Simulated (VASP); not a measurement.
# CuF (P6_3/mmc) in VASP: notebook, part 2 of 2

VASP 6.6.1. Earlier steps stand in the parts before.

### 4 Single point, PBE

Input file INCAR:

```
PREC = Accurate
ENCUT = 520
EDIFF = 1E-6
ISMEAR = -1
SIGMA = 0.02
LREAL = F
LASPH = T
NELM = 60
ALGO = Normal
ISIF = 2
LWAVE = F
LCHARG = T
GGA = PE
LELF = T
LVHAR = T
NBANDS = 26
ISYM = 0
```

Input file KPOINTS:

```
Automatic mesh
0
Gamma
  6 6 4
  0.5 0.5 0.5
```

Input file POSCAR:

```
CuF
1.0
    3.5086571495      0.0000000000      0.0000000000
   -1.7543285748      3.0385862246      0.0000000000
    0.0000000000      0.0000000000      5.0825198930
Cu F
2 2
Direct
    0.3333333333      0.6666666667      0.2500000000
    0.6666666667      0.3333333333      0.7500000000
    0.6666666667      0.3333333333      0.2500000000
    0.3333333333      0.6666666667      0.7500000000
```

Run with:

```console
$ cat potpaw_PBE.64/Cu/POTCAR potpaw_PBE.64/F/POTCAR > POTCAR
$ mpirun -np 1 vasp_std > vasp.out
```

Run time: 4.1 min. Hardware: 1 thread of Intel Xeon Platinum 8259CL at 2.50GHz (Skylake/Cascade Lake), shared host; peak memory 0.36 GiB.

Results (log left out):

* Free energy: -14.2250 eV
* Pressure: 4.7 GPa

Stress tensor (GPa, compression positive):
```
5.02 0.00 0.00
0.00 5.02 0.00
0.00 0.00 3.93
```

Levels at points of the mesh, in eV from the Fermi level:
```
           k point  band 16  band 17  band 18  band 19  band 20  band 21
(0.08, 0.08, 0.12)    -0.15    -0.15    -0.10     0.00     3.60     5.86
```

Caveat: semilocal functionals often make such compounds metallic where correlation or magnetic order opens a gap, which also shifts bond lengths.

### 5 Single point, PBE

Input file INCAR:

```
  PREC = Accurate
  ENCUT = 700
  EDIFF = 1E-6
  ISMEAR = -1
  SIGMA = 0.02
  LREAL = False
  LASPH = True
  NELM = 120
  ALGO = Normal
  ISIF = 2
  LWAVE = False
  LCHARG = False
  GGA = PE
  NBANDS = 34
  GGA_COMPAT = False
```

Input file KPOINTS:

```
Automatic mesh
0
Gamma
  6 6 4
```

POSCAR is that of step 4.

Potentials or basis: VASP PAW PBE potentials, release 64 (Cu_sv_GW, F).

Run with:

```console
$ cat potpaw_PBE.64/Cu_sv_GW/POTCAR potpaw_PBE.64/F/POTCAR > POTCAR
$ mpirun -np 1 vasp_std > vasp.out
```

OUTCAR:

```text
PREC = Accurate
   ENCUT = 700
   EDIFF = 1E-6
   ISMEAR = -1
   LREAL = False
   LASPH = True
   NELM = 120
   ISIF = 2
   GGA = PE

 ion  position               nearest neighbor table
   1  0.333  0.667  0.250-   3 2.03   3 2.03   3 2.03
   2  0.667  0.333  0.750-   4 2.03   4 2.03   4 2.03
   3  0.667  0.333  0.250-   1 2.03   1 2.03   1 2.03
   4  0.333  0.667  0.750-   2 2.03   2 2.03   2 2.03

  LATTYP: Found a hexagonal cell.
 ALAT       =     3.5086571495
 C/A-ratio  =     1.4485655556

  Lattice vectors:

 A1 = (   3.5086571495,   0.0000000000,   0.0000000000)
 A2 = (  -1.7543285748,   3.0385862246,   0.0000000000)
 A3 = (   0.0000000000,   0.0000000000,   5.0825198930)

Analysis of symmetry for initial positions (statically):
=====================================================================
 Subroutine PRICEL returns:
 Original cell was already a primitive cell.

 Routine SETGRP: Setting up the symmetry group for a
 hexagonal supercell.

 Subroutine GETGRP returns: Found 24 space group operations
 (whereof 12 operations were pure point group operations)
 out of a pool of 24 trial point group operations.

The static configuration has the point symmetry D_3d.
 The point group associated with its full space group is D_6h.

Analysis of symmetry for dynamics (positions and initial velocities):
=====================================================================
 Subroutine PRICEL returns:
 Original cell was already a primitive cell.

 Routine SETGRP: Setting up the symmetry group for a
 hexagonal supercell.

 Subroutine GETGRP returns: Found 24 space group operations
 (whereof 12 operations were pure point group operations)
 out of a pool of 24 trial point group operations.

The dynamic configuration has the point symmetry D_3d.
 The point group associated with its full space group is D_6h.

[... 112 lines left out ...]
   EFERMI =   0.00;   METHOD = LEGACY
   ISMEAR =    -1;   SIGMA  =   0.02  broadening in eV -4-tet -1-fermi 0-gaus
   EFERMI_NEDOS =   21; number of points for ismear=-14 and -15
   IALGO  =     38    algorithm
   IMIX   =      4    mixing-type and parameters
     AMIX     =   0.40;   BMIX     =  1.00
     AMIX_MAG =   1.60;   BMIX_MAG =  1.00
  volume/ion in A,a.u.               =      13.55        91.42
  Fermi-wavevector in a.u.,A,eV,Ry     =   1.614775  3.051483 35.477179  2.607499
  Thomas-Fermi vector in A             =   2.709630
   LORBIT       =      0    0 simple, 1 ext, 2 COOP (PROOUT), +10 PAW based schemes
   GGA     = PE    functional components
   LHFCALC =     F    Hartree Fock is set to
   AEXX    =    0.0000 exact exchange contribution
   IVDW    =     0    specifies the selected vdW correction
   LEPSILON=     F    determine dielectric tensor
   LRPA    =     F    only Hartree local field effects (RPA)
 non-spin polarized calculation
  energy-cutoff  :      700.00
  volume of cell :       54.19
 maximum number of plane-waves:      2295
   NGX = 15   NGY = 15   NGZ = 21

 number of electron      52.0000012 magnetization

 Free energy of the ion-electron system (eV)
  ---------------------------------------------------
  ext. energy  EPLUGINS =         0.00000000
  ---------------------------------------------------
  free energy    TOTEN  =       -14.30549955 eV

  energy without entropy =      -14.30117693  energy(sigma->0) =      -14.30333824

 E-fermi :   3.3014     XC(G=0): -10.3126

 val. band max:        3.2993744368   @ k =   0.0000   0.0000   0.5000
 cond. band min:       3.3077585200   @ k =   0.0000   0.0000   0.2500
 fundamental gap:      0.0083840832
 Fermi energy:         3.3013754821

 k-point     1 :       0.0000    0.0000    0.0000
  band No.  band energies     occupation
      1    -107.4485      2.00000
      2    -107.4479      2.00000
      3     -64.9346      2.00000
      4     -64.9285      2.00000
      5     -64.8841      2.00000
      6     -64.8841      2.00000
[... 766 lines left out ...]
     33      16.9051      0.00000
     34      16.9682      0.00000

------------------------ aborting loop because EDIFF is reached ----------------------------------------

  FORCE on cell =-STRESS in cart. coord.  units (eV):
  Direction    XX          YY          ZZ          XY          YZ          ZX
  --------------------------------------------------------------------------------------
  -------------------------------------------------------------------------------------
  Total        0.8272523      0.8272523      0.4710828     -0.0000000      0.0000000      0.0000000
  in kB       24.4600305     24.4600305     13.9288814     -0.0000000      0.0000000      0.0000000
  external PRESSURE =      20.9496475 kB  Pullay stress =       0.0000000 kB

 VOLUME and BASIS-vectors are now :
 -----------------------------------------------------------------------------
  energy-cutoff  :      700.00
  volume of cell :       54.19
      direct lattice vectors                 reciprocal lattice vectors
     3.508657149  0.000000000  0.000000000     0.285009323  0.164550210  0.000000000
    -1.754328575  3.038586225  0.000000000     0.000000000  0.329100419  0.000000000
     0.000000000  0.000000000  5.082519893     0.000000000  0.000000000  0.196752796

 POSITION                                       TOTAL-FORCE (eV/Angst)
 -----------------------------------------------------------------------------------
     -0.00000      2.02572      1.27063         0.000000     -0.000000      0.000000
      1.75433      1.01286      3.81189        -0.000000     -0.000000      0.000000
      1.75433      1.01286      1.27063         0.000000     -0.000000      0.000000
     -0.00000      2.02572      3.81189        -0.000000      0.000000      0.000000
 -----------------------------------------------------------------------------------
    total drift:                               -0.000001      0.000000     -0.000000

  FREE ENERGIE OF THE ION-ELECTRON SYSTEM (eV)
  ---------------------------------------------------
  free  energy   TOTEN  =       -14.3054995512 eV

  energy  without entropy=      -14.3011769270  energy(sigma->0) =      -14.30333824
```

Run time: 33 s. Hardware: 1 thread of Intel Xeon 6975P-C (Granite Rapids), shared host; peak memory 0.22 GiB.

What came out:

```
Free energy            : -14.3055 eV
Pressure               : 2.1 GPa
Band gap on the k mesh : zero (band 26 reaches 3.31 eV, above the bottom of band 27 at 3.28 eV)
```

Stress tensor (GPa, compression positive):
```
2.45 0.00 0.00
0.00 2.45 0.00
0.00 0.00 1.39
```

Levels at points of the mesh, in eV from the Fermi level:
```csv
k point,band 24,band 25,band 26,band 27,band 28,band 29
"(0.00, 0.00, 0.00)",-0.01,-0.01,0.01,0.01,3.68,5.14
"(0.50, 0.00, 0.00)",-0.68,-0.68,-0.55,3.22,4.07,6.59
"(0.00, 0.00, 0.50)",0.00,0.00,0.00,0.58,0.58,9.40
"(0.50, 0.00, 0.50)",-0.60,-0.53,-0.53,4.07,4.07,5.19
```

Caveat: semilocal functionals often make such compounds metallic where correlation or magnetic order opens a gap, which also shifts bond lengths.

### 6 Single point, PBE

Input file INCAR:

```
SYSTEM = CuF
ALGO = Normal
EDIFF = 1E-6
ENCUT = 700
GGA = PE
GGA_COMPAT = .False.
ISIF = 2
ISMEAR = -1
LASPH = .True.
LCHARG = .False.
LREAL = .False.
LWAVE = .False.
NBANDS = 34
NELM = 120
PREC = Accurate
SIGMA = 0.02
```

Input file KPOINTS:

```
k-points
0
Gamma
  6 6 4
  0 0 0
```

POSCAR is that of step 5.

Potentials or basis: VASP PAW PBE potentials, release 64 (Cu_sv_GW, F).

Run with:

```console
$ cat potpaw_PBE.64/Cu_sv_GW/POTCAR potpaw_PBE.64/F/POTCAR > POTCAR
$ mpirun -np 1 vasp_std > vasp.out
```

It took 88 s on 1 thread of Intel Xeon 6975P-C (Granite Rapids), shared host; peak memory 0.23 GiB.

The run converged. Its results:

```
Free energy            : -14.3055 eV
Pressure               : 2.1 GPa
Band gap on the k mesh : zero (band 26 reaches 3.31 eV, above the bottom of band 27 at 3.28 eV)
```

Stress tensor (GPa, compression positive):
```
2.45 0.00 0.00
0.00 2.45 0.00
0.00 0.00 1.39
```

Levels at points of the mesh, in eV from the Fermi level:
```tsv
k point	band 24	band 25	band 26	band 27	band 28	band 29
(0.00, 0.00, 0.00)	-0.01	-0.01	0.01	0.01	3.68	5.14
(0.50, 0.00, 0.00)	-0.68	-0.68	-0.55	3.22	4.07	6.59
(0.00, 0.00, 0.50)	0.00	0.00	0.00	0.58	0.58	9.40
(0.50, 0.00, 0.50)	-0.60	-0.53	-0.53	4.07	4.07	5.19
```

Caveat: semilocal functionals often make such compounds metallic where correlation or magnetic order opens a gap, which also shifts bond lengths. With open d or f shells a metallic result of PBE can be an artefact of self-interaction; +U or a hybrid may open a gap.

### 7 The runs side by side

| potentials or basis | k mesh | cutoff (eV) | second run | gap on the mesh (eV) | pressure (GPa) |
| --- | --- | --- | --- | --- | --- |
| VASP PAW PBE potentials, release 64 (Cu, F) | 6 × 6 × 4 | 520 | - | none | 4.8 |
| VASP PAW PBE potentials, release 64 (Cu, F) | 6 × 6 × 4, shifted | 520 | - | - | 4.7 |
| VASP PAW PBE potentials, release 64 (Cu_sv_GW, F) | 6 × 6 × 4 | 700 | valence_matched | none | 2.1 |

Alike in all rows: task single point; level PBE; no spin polarisation; cell as given; smearing fermi-dirac 0.02 eV.

Caveats: semilocal functionals often make such compounds metallic where correlation or magnetic order opens a gap, which also shifts bond lengths.

Total energies depend on the potentials used, so only differences within one code and one set of settings carry meaning.
